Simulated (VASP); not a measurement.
Here is a VASP 6.6.1 calculation.

POSCAR

```
NaSnH3
1.0
    3.5747480000      0.0000000000      0.0000000000
    0.0000000000      3.5747480000      0.0000000000
    0.0000000000      0.0000000000      3.5747480000
Na Sn H
1 1 3
Direct
    0.5000000000      0.5000000000      0.5000000000
    0.0000000000      0.0000000000      0.0000000000
    0.0000000000      0.0000000000      0.5000000000
    0.5000000000      0.0000000000      0.0000000000
    0.0000000000      0.5000000000      0.0000000000
```

Contents of INCAR.step1:

```
  ALGO = Normal
  EDIFF = 1E-5
  EDIFFG = -0.005
  ENCUT = 550
  GGA = PE
  GGA_COMPAT = False
  IBRION = 2
  ISIF = 3
  ISMEAR = -1
  LASPH = True
  LCHARG = False
  LREAL = False
  LWAVE = True
  NELM = 120
  NELMIN = 4
  NSW = 100
  PREC = Accurate
  SIGMA = 0.0151
```

File INCAR.step2:

```
  ALGO = Normal
  EDIFF = 1E-7
  EDIFFG = -0.01
  ENCUT = 550
  GGA_COMPAT = False
  IBRION = 2
  ISIF = 3
  ISMEAR = -1
  ISTART = 1
  LASPH = True
  LCHARG = False
  LMIXTAU = True
  LREAL = False
  LWAVE = False
  METAGGA = R2SCAN
  NELM = 120
  NELMIN = 4
  NSW = 60
  PREC = Accurate
  SIGMA = 0.0151
```

KPOINTS

```
Automatic mesh
0
Gamma
  5 5 5
  0.5 0.5 0.5
```

Potentials or basis: VASP PAW PBE potentials, release 64 (Na_pv, Sn_d, H).

Command:

```sh
$ cat potpaw_PBE.64/Na_pv/POTCAR potpaw_PBE.64/Sn_d/POTCAR potpaw_PBE.64/H/POTCAR > POTCAR
$ cp INCAR.step1 INCAR
$ mpirun -np 1 vasp_std > vasp.out
$ cp INCAR.step2 INCAR
$ mpirun -np 1 vasp_std > vasp.out
```

Predict the band gap on the k mesh.

1.10 eV (least direct gap 1.69 eV).

Predict the relaxed cell.

a = 4.197 Å, b = 4.197 Å, c = 4.197 Å, α = 90.00°, β = 90.00°, γ = 90.00°.

What does it give for the relaxed volume?

14.78 Å³/atom.

The path:
```
step  energy change (eV)  largest force (eV/Å)  pressure (GPa)  volume (Å³)
   1              0.0000                0.0000           45.04        45.68
   2             -2.5167                0.0000            6.18        64.85
   3             -2.6457                0.0000            1.91        70.18
   4             -2.5793                0.0000           -3.24        81.69
   5             -2.6658                0.0000           -0.06        73.92
```

Caveat: the volume moved by over 15 % at a fixed basis, so the end points are rough; the PAW data sets were made with another functional, which shifts forces and pressure a little; spin-orbit coupling is left out, which moves the levels of the heavy elements; a shifted mesh leaves out Γ, where band edges can lie. A k mesh can miss the band edges.

The r2SCAN cell relaxation behind this (5 atoms in its input) needed 5.3 min on one MPI rank of Intel Xeon 8481C. The host was shared with other jobs.
